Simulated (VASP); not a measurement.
# ZnInO (P4/nmm) in VASP: further runs

ZnInO is run at these levels: PBE; tasks: single point.

Everything below comes from runs of VASP 6.6.1. Logs are shortened: lines on timing, memory, paths and dates and some standing lists are left out, and cuts for length are marked.

## 1. The cell of the first run

Symmetry: P4/nmm, No. 129, tetragonal system. Conventional cell: a = 3.870 Å, b = 3.870 Å, c = 7.339 Å, α = 90.00°, β = 90.00°, γ = 90.00°. Within 3.5 Å of Zn (site symmetry -4m2) lie 4 O at 2.62 Å and 4 Zn at 2.74 Å and 4 In at 3.20 Å. In (site symmetry 4mm) has 5 O at 2.85 to 3.01 Å and 4 Zn at 3.20 Å and 8 In at 3.53 to 3.87 Å within 3.9 Å. Within 3.5 Å of O (site symmetry 4mm) lie 4 Zn at 2.62 Å and 5 In at 2.85 to 3.01 Å.

The cell was generated, and may not be a known phase.

## 2. Single point, PBE

Contents of INCAR:

```
SYSTEM = ZnInO
  ALGO = Normal
  EDIFF = 1E-7
  ENCUT = 520
  GGA = PE
  ISIF = 2
  ISMEAR = 0
  LASPH = .TRUE.
  LCHARG = .TRUE.
  LELF = .TRUE.
  LREAL = .FALSE.
  LVHAR = .TRUE.
  LWAVE = .FALSE.
  NBANDS = 40
  NELM = 100
  PREC = Accurate
  SIGMA = 0.1
```

Contents of KPOINTS:

```
k-points
0
G
  4 4 4
  0 0 0
```

Contents of POSCAR:

```
ZnInO
1.0
    3.8698227700      0.0000000000      0.0000000000
    0.0000000000      3.8698227700      0.0000000000
    0.0000000000      0.0000000000      7.3385141200
Zn In O
2 2 2
Direct
    0.0000000000      0.0000000000      0.0000000000
    0.5000000000      0.5000000000      0.0000000000
    0.0000000000      0.5000000000      0.3480840600
    0.5000000000      0.0000000000      0.6519159400
    0.0000000000      0.5000000000      0.7586429100
    0.5000000000      0.0000000000      0.2413570900
```

Potentials or basis: VASP PAW PBE potentials, release 64 (Zn, In_d, O).

Run with:

```console
> cat potpaw_PBE.64/Zn/POTCAR potpaw_PBE.64/In_d/POTCAR potpaw_PBE.64/O/POTCAR > POTCAR
> mpirun -np 1 vasp_std > vasp.out
```

OUTCAR:

```text
SYSTEM = ZnInO
   EDIFF = 1E-7
   ENCUT = 520
   GGA = PE
   ISIF = 2
   ISMEAR = 0
   LASPH = .TRUE.
   LREAL = .FALSE.
   NELM = 100
   PREC = Accurate

 ion  position               nearest neighbor table
   1  0.000  0.000  0.000-   2 2.74   2 2.74   2 2.74   2 2.74   3 3.20   4 3.20   4 3.20   3 3.20

   2  0.500  0.500  0.000-   1 2.74   1 2.74   1 2.74   1 2.74   4 3.20   4 3.20   3 3.20   3 3.20

   3  0.000  0.500  0.348-   6 2.85   6 2.85   6 2.85   6 2.85   2 3.20   2 3.20   1 3.20   1 3.20
                             4 3.53   4 3.53   4 3.53   4 3.53
   4  0.500  0.000  0.652-   5 2.85   5 2.85   5 2.85   5 2.85   2 3.20   1 3.20   1 3.20   2 3.20
                             3 3.53   3 3.53   3 3.53   3 3.53
   5  0.000  0.500  0.759-   4 2.85   4 2.85   4 2.85   4 2.85
   6  0.500  0.000  0.241-   3 2.85   3 2.85   3 2.85   3 2.85

  LATTYP: Found a simple tetragonal cell.
 ALAT       =     3.8698227700
 C/A-ratio  =     1.8963437233

  Lattice vectors:

 A1 = (   3.8698227700,   0.0000000000,   0.0000000000)
 A2 = (   0.0000000000,   3.8698227700,   0.0000000000)
 A3 = (   0.0000000000,   0.0000000000,   7.3385141200)

Analysis of symmetry for initial positions (statically):
=====================================================================
 Subroutine PRICEL returns:
 Original cell was already a primitive cell.

 Routine SETGRP: Setting up the symmetry group for a
 simple tetragonal supercell.

 Subroutine GETGRP returns: Found 16 space group operations
 (whereof  8 operations were pure point group operations)
 out of a pool of 16 trial point group operations.

The static configuration has the point symmetry D_2d.
 The point group associated with its full space group is D_4h.

Analysis of symmetry for dynamics (positions and initial velocities):
=====================================================================
 Subroutine PRICEL returns:
 Original cell was already a primitive cell.

 Routine SETGRP: Setting up the symmetry group for a
 simple tetragonal supercell.

 Subroutine GETGRP returns: Found 16 space group operations
 (whereof  8 operations were pure point group operations)
 out of a pool of 16 trial point group operations.

The dynamic configuration has the point symmetry D_2d.
 The point group associated with its full space group is D_4h.

 Subroutine INISYM returns: Found 16 space group operations
 (whereof  8 operations are pure point group operations),
 and found     1 'primitive' translations

----------------------------------------------------------------------------------------

                                     Primitive cell

  volume of cell :     109.8981

  direct lattice vectors                    reciprocal lattice vectors
     3.869822770  0.000000000  0.000000000     0.258409767  0.000000000  0.000000000
     0.000000000  3.869822770  0.000000000     0.000000000  0.258409767  0.000000000
     0.000000000  0.000000000  7.338514120     0.000000000  0.000000000  0.136267367

  length of vectors
     3.869822770  3.869822770  7.338514120     0.258409767  0.258409767  0.136267367

  position of ions in fractional coordinates (direct lattice)
     0.000000000  0.000000000  0.000000000
     0.500000000  0.500000000  0.000000000
     0.000000000  0.500000000  0.348084060
     0.500000000  0.000000000  0.651915940
     0.000000000  0.500000000  0.758642910
     0.500000000  0.000000000  0.241357090

  ion indices of the primitive-cell ions
   primitive index   ion index
                 1           1
                 2           2
                 3           3
                 4           4
                 5           5
                 6           6

----------------------------------------------------------------------------------------

 KPOINTS: k-points

Automatic generation of k-mesh.
 Grid dimensions read from file:
 generate k-points for:    4    4    4

 Generating k-lattice:

  Cartesian coordinates                     Fractional coordinates (reciprocal lattice)
     0.064602442  0.000000000  0.000000000     0.250000000  0.000000000  0.000000000
     0.000000000  0.064602442  0.000000000     0.000000000  0.250000000  0.000000000
     0.000000000  0.000000000  0.034066842     0.000000000  0.000000000  0.250000000

  Length of vectors
     0.064602442  0.064602442  0.034066842

  Shift w.r.t. Gamma in fractional coordinates (k-lattice)
     0.000000000  0.000000000  0.000000000

 Subroutine IBZKPT returns following result:
 ===========================================

 Found     18 irreducible k-points:

 Following reciprocal coordinates:
            Coordinates               Weight
  0.000000  0.000000  0.000000      1.000000
  0.250000  0.000000  0.000000      4.000000
  0.500000  0.000000  0.000000      2.000000
  0.250000  0.250000  0.000000      4.000000
  0.500000  0.250000  0.000000      4.000000
  0.500000  0.500000  0.000000      1.000000
[... 10 lines left out ...]
  0.500000  0.250000  0.500000      4.000000
  0.500000  0.500000  0.500000      1.000000
   k-points           NKPTS =     18   k-points in BZ     NKDIM =     18   number of bands    NBANDS=     40
   number of dos      NEDOS =    301   number of ions     NIONS =      6
   total plane-waves  NPLWV =  50400
   dimension x,y,z NGX =    30 NGY =   30 NGZ =   56
   dimension x,y,z NGXF=    60 NGYF=   60 NGZF=  112
   ions per type =               2   2   2
   NGX,Y,Z   is equivalent  to a cutoff of  12.89, 12.89, 12.69 a.u.
   NGXF,Y,Z  is equivalent  to a cutoff of  25.78, 25.78, 25.37 a.u.
 SYSTEM =  ZnInO
   PREC   = accura    normal or accurate (medium, high low for compatibility)
   ISTART =      0    job   : 0-new  1-cont  2-samecut
   ICHARG =      2    charge: 1-file 2-atom 10-const
   ISPIN  =      1    spin polarized calculation?
   LNONCOLLINEAR =      F non collinear calculations
   LSORBIT =      F    spin-orbit coupling
   LASPH  =      T    aspherical Exc in radial PAW
   ENCUT  =  520.0 eV  38.22 Ry    6.18 a.u.   7.20  7.20 13.64*2*pi/ulx,y,z
   NELM   =    100;   NELMIN=  2; NELMDL= -5     # of ELM steps
   EDIFF  = 0.1E-06   stopping-criterion for ELM
   LREAL  =      F    real-space projection
   EDIFFG = 0.1E-05   stopping-criterion for IOM
   NSW    =      0    number of steps for IOM
   IBRION =     -1    ionic relax: 0-MD 1-quasi-New 2-CG
   NFREE  =      0    steps in history (QN), initial steepest desc. (CG)
   ISIF   =      2    stress and relaxation
   ISYM   =      2    0-nonsym 1-usesym 2-fastsym
   POTIM  = 0.5000    time-step for ionic-motion
   TEBEG  =    0.0;   TEEND  =   0.0 temperature during run
   PSTRESS=    0.0 pullay stress
   NELECT =      62.0000    total number of electrons
   NUPDOWN=      -1.0000    fix difference up-down
   EMIN   =  10.00;   EMAX   =-10.00  energy-range for DOS
   EFERMI =   0.00;   METHOD = LEGACY
   ISMEAR =     0;   SIGMA  =   0.10  broadening in eV -4-tet -1-fermi 0-gaus
   EFERMI_NEDOS =   21; number of points for ismear=-14 and -15
   IALGO  =     38    algorithm
   IMIX   =      4    mixing-type and parameters
     AMIX     =   0.40;   BMIX     =  1.00
     AMIX_MAG =   1.60;   BMIX_MAG =  1.00
  volume/ion in A,a.u.               =      18.32       123.60
  Fermi-wavevector in a.u.,A,eV,Ry     =   1.352722  2.556274 24.896722  1.829857
  Thomas-Fermi vector in A             =   2.480037
   LORBIT       =      0    0 simple, 1 ext, 2 COOP (PROOUT), +10 PAW based schemes
   GGA     = PE    functional components
   LHFCALC =     F    Hartree Fock is set to
   AEXX    =    0.0000 exact exchange contribution
   IVDW    =     0    specifies the selected vdW correction
   LEPSILON=     F    determine dielectric tensor
   LRPA    =     F    only Hartree local field effects (RPA)
 non-spin polarized calculation
 Gauss-broadening in eV      SIGMA  =   0.10
  energy-cutoff  :      520.00
  volume of cell :      109.90
 maximum number of plane-waves:      2992
 NGX is ok and might be reduce to    30
   NGX = 15   NGY = 15   NGZ = 27

 number of electron      61.9999934 magnetization

 Free energy of the ion-electron system (eV)
  ---------------------------------------------------
  ext. energy  EPLUGINS =         0.00000000
  ---------------------------------------------------
  free energy    TOTEN  =       -18.04035609 eV

  energy without entropy =      -18.01565848  energy(sigma->0) =      -18.02800728

 E-fermi :   4.1350     XC(G=0): -10.2777

 val. band max:        4.1035349334   @ k =   0.5000   0.0000   0.2500
 cond. band min:       4.1394645259   @ k =   0.2500   0.2500   0.0000
 fundamental gap:      0.0359295924
 Fermi energy:         4.1349502143

 k-point     1 :       0.0000    0.0000    0.0000
  band No.  band energies     occupation
      1     -12.8832      2.00000
      2     -12.7914      2.00000
      3     -10.0348      2.00000
      4      -9.9973      2.00000
      5      -9.9973      2.00000
      6      -9.9626      2.00000
[... 32 lines left out ...]
     39      10.4161      0.00000
     40      11.6986      0.00000

 k-point     2 :       0.2500    0.0000    0.0000
  band No.  band energies     occupation
      1     -12.8178      2.00000
      2     -12.7543      2.00000
      3     -10.0088      2.00000
      4      -9.9931      2.00000
      5      -9.9931      2.00000
      6      -9.9599      2.00000
[... 32 lines left out ...]
     39      10.1134      0.00000
     40      10.6108      0.00000

 k-point     3 :       0.5000    0.0000    0.0000
  band No.  band energies     occupation
      1     -12.7336      2.00000
      2     -12.7336      2.00000
      3      -9.9895      2.00000
      4      -9.9895      2.00000
      5      -9.9821      2.00000
      6      -9.9821      2.00000
[... 595 lines left out ...]
  band No.  band energies     occupation
      1     -12.7238      2.00000
      2     -12.7238      2.00000
      3     -10.0179      2.00000
      4     -10.0179      2.00000
      5      -9.9550      2.00000
      6      -9.9550      2.00000
[... 32 lines left out ...]
     39       9.4882      0.00000
     40       9.4882      0.00000

 k-point    18 :       0.5000    0.5000    0.5000
  band No.  band energies     occupation
      1     -12.7156      2.00000
      2     -12.7156      2.00000
      3     -10.0507      2.00000
      4     -10.0507      2.00000
      5      -9.9223      2.00000
      6      -9.9223      2.00000
[... 32 lines left out ...]
     39      10.1164      0.00000
     40      10.1165      0.00000

------------------------ aborting loop because EDIFF is reached ----------------------------------------

  FORCE on cell =-STRESS in cart. coord.  units (eV):
  Direction    XX          YY          ZZ          XY          YZ          ZX
  --------------------------------------------------------------------------------------
  -------------------------------------------------------------------------------------
  Total       -4.4041616     -4.4041616     -3.9820429      0.0000000      0.0000000      0.0000000
  in kB      -64.2071724    -64.2071724    -58.0532097      0.0000000      0.0000000      0.0000000
  external PRESSURE =     -62.1558515 kB  Pullay stress =       0.0000000 kB

 VOLUME and BASIS-vectors are now :
 -----------------------------------------------------------------------------
  energy-cutoff  :      520.00
  volume of cell :      109.90
      direct lattice vectors                 reciprocal lattice vectors
     3.869822770  0.000000000  0.000000000     0.258409767  0.000000000  0.000000000
     0.000000000  3.869822770  0.000000000     0.000000000  0.258409767  0.000000000
     0.000000000  0.000000000  7.338514120     0.000000000  0.000000000  0.136267367

 POSITION                                       TOTAL-FORCE (eV/Angst)
 -----------------------------------------------------------------------------------
      0.00000      0.00000      0.00000         0.000000     -0.000000      0.000000
      1.93491      1.93491      0.00000         0.000000      0.000000      0.000000
      0.00000      1.93491      2.55442        -0.000000      0.000000      0.102987
      1.93491      0.00000      4.78409         0.000000      0.000000     -0.102987
      0.00000      1.93491      5.56731         0.000000      0.000000      0.943320
      1.93491      0.00000      1.77120        -0.000000      0.000000     -0.943320
 -----------------------------------------------------------------------------------
    total drift:                                0.000000      0.000000     -0.000000

  FREE ENERGIE OF THE ION-ELECTRON SYSTEM (eV)
  ---------------------------------------------------
  free  energy   TOTEN  =       -18.0403560873 eV

  energy  without entropy=      -18.0156584751  energy(sigma->0) =      -18.02800728
```

Wall time 51 s (1 thread of AMD EPYC 9R45 (Zen 5), shared host); peak memory 0.21 GiB.

Results:

```yaml
Free_energy: -18.0404 eV
Pressure: -6.2 GPa
Largest_force: 0.943 eV/Å
Band_gap_on_the_k_mesh: zero (bands 31 and 32 overlap by 1.05 eV)
```

Forces on the atoms (eV/Å):
```
Zn   0.000  0.000  0.000
Zn   0.000  0.000  0.000
In   0.000  0.000  0.103
In   0.000  0.000 -0.103
O    0.000  0.000  0.943
O    0.000  0.000 -0.943
```

Caveat: the k points lie up to 0.41 Å⁻¹ apart, too coarse for converged energies and pressures of a metal; spin-orbit coupling is left out, which moves the levels of the heavy elements.

## 3. Single point, PBE

This run uses another cell than the first one, of 20.95 Å³/atom.

Contents of INCAR:

```
  ALGO = Normal
  EDIFF = 1E-7
  ENCUT = 520
  GGA = PE
  ISIF = 2
  ISMEAR = 0
  LASPH = T
  LCHARG = F
  LREAL = F
  LWAVE = F
  NBANDS = 40
  NELM = 100
  PREC = Accurate
  SIGMA = 0.1
```

Contents of KPOINTS:

```
k-points
0
Gamma
  4 4 4
```

Contents of POSCAR:

```
ZnInO
1.0
    3.8395578032      0.0000000000      0.0000000000
    0.0000000000      3.8395578032      0.0000000000
    0.0000000000      0.0000000000      8.5283635314
Zn In O
2 2 2
Direct
    0.0000000000      0.0000000000      0.0000000000
    0.5000000000      0.5000000000      0.0000000000
    0.0000000000      0.5000000000      0.3757037307
    0.5000000000      0.0000000000      0.6242962693
    0.0000000000      0.5000000000      0.9246128495
    0.5000000000      0.0000000000      0.0753871505
```

Potentials or basis: VASP PAW PBE potentials, release 64 (Zn, In_d, O).

Run with:

```console
> cat potpaw_PBE.64/Zn/POTCAR potpaw_PBE.64/In_d/POTCAR potpaw_PBE.64/O/POTCAR > POTCAR
> mpirun -np 1 vasp_std > vasp.out
```

Run time: 40 s. Hardware: 1 thread of AMD EPYC 9R45 (Zen 5), shared host; peak memory 0.23 GiB.

Results (log left out):

```yaml
Free_energy: -20.5702 eV
Pressure: 0.5 GPa
Largest_force: 0.075 eV/Å
Band_gap_on_the_k_mesh: zero (bands 31 and 32 overlap by 1.74 eV)
```

Forces on the atoms (eV/Å):
```
Zn   0.000  0.000  0.000
Zn   0.000  0.000  0.000
In   0.000  0.000 -0.023
In   0.000  0.000  0.023
O    0.000  0.000 -0.075
O    0.000  0.000  0.075
```

Stress tensor (GPa, compression positive):
```
0.53 0.00 0.00
0.00 0.53 0.00
0.00 0.00 0.31
```

Levels at points of the mesh, in eV from the Fermi level:
```tsv
k point	band 27	band 28	band 29	band 30	band 31	band 32	band 33	band 34	band 35	band 36
(0.00, 0.00, 0.00)	-3.56	-2.72	-2.72	-2.00	-0.93	3.24	3.24	3.45	3.46	3.56
(0.50, 0.00, 0.00)	-3.45	-3.45	-2.49	-2.49	-0.37	-0.37	2.57	2.57	4.67	4.67
(0.50, 0.50, 0.00)	-2.87	-2.87	-2.57	-2.57	-0.90	-0.90	2.22	2.22	2.24	2.24
(0.00, 0.00, 0.50)	-3.47	-2.96	-2.72	-2.72	0.84	0.92	3.21	3.21	3.46	5.02
(0.50, 0.00, 0.50)	-3.45	-3.45	-2.53	-2.53	-0.37	-0.37	2.60	2.60	4.27	4.27
(0.50, 0.50, 0.50)	-2.76	-2.76	-2.63	-2.63	-0.84	-0.84	1.92	1.92	2.42	2.42
```

Caveat: the k points lie up to 0.41 Å⁻¹ apart, too coarse for converged energies and pressures of a metal; spin-orbit coupling is left out, which moves the levels of the heavy elements.

The gap in the log of VASP goes by the Fermi energy; the results here count the filled bands.